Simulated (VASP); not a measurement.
Ge: relaxation of cell and atoms with PBE

The system is Ge.

```
Ge
1.0
     2.70832    0.00000    0.00000
     0.00000    2.70832    0.00000
     0.00000    0.00000    2.70832
Ge
1
Direct
  0.00000 0.00000 0.00000
```

The cell was generated, and may not be a known phase.

| Quantity | Value |
| --- | --- |
| Program | VASP 6.6.1 |
| Task | relaxation of cell and atoms |
| Functional | PBE |
| Potentials or basis | VASP PAW PBE potentials, release 64 (Ge_d) |
| Cutoff | 600 eV |
| k mesh | 20 × 20 × 20 |
| Occupations | gaussian, width 0.1 eV |
| Spin | no spin polarisation |
| Dipole correction | no |
| Further INCAR settings | ALGO = Normal; EDIFF = 1e-06; IBRION = 2; EDIFFG = -0.01; NSW = 100; ISIF = 3 |

```json
{"Relaxed volume": "19.93 Å³/atom", "Relaxed cell": "a = 2.711 Å, b = 2.711 Å, c = 2.711 Å, α = 90.00°, β = 90.00°, γ = 90.00°", "Space group after relaxing (to 0.1 Å)": "Pm-3m (No. 221)", "Energy gained by relaxing": "0.1 meV/atom", "Ionic steps": "5", "Pressure after relaxing": "0.0 GPa", "Band gap on the k mesh": "zero (bands 7 and 8 overlap by 9.10 eV)"}
```

Final structure:
```cif
data_structure
_symmetry_space_group_name_H-M 'P 1'
_symmetry_Int_Tables_number 1
_cell_length_a 2.7113
_cell_length_b 2.7113
_cell_length_c 2.7113
_cell_angle_alpha 90.000
_cell_angle_beta 90.000
_cell_angle_gamma 90.000
_cell_volume 19.93
loop_
_atom_site_label
_atom_site_type_symbol
_atom_site_fract_x
_atom_site_fract_y
_atom_site_fract_z
_atom_site_occupancy
Ge1 Ge 0.00000 0.00000 0.00000 1
```

Levels at points of the mesh, in eV from the Fermi level:
| k point | band 5 | band 6 | band 7 | band 8 | band 9 | band 10 |
| --- | --- | --- | --- | --- | --- | --- |
| (0.00, 0.00, 0.00) | -24.41 | -12.71 | 6.60 | 6.60 | 6.60 | 10.03 |
| (0.50, 0.00, 0.00) | -24.41 | -9.00 | -5.55 | 9.44 | 9.44 | 13.23 |
| (0.50, 0.50, 0.00) | -24.34 | -5.08 | -2.50 | -2.50 | 3.21 | 12.23 |
| (0.50, 0.50, 0.50) | -24.33 | -0.55 | 0.35 | 0.35 | 0.35 | 6.91 |

It took 41 s on 1 thread of Intel(R) Xeon(R) 6975P-C (Granite Rapids) (shared host), peak memory 0.2 GiB.
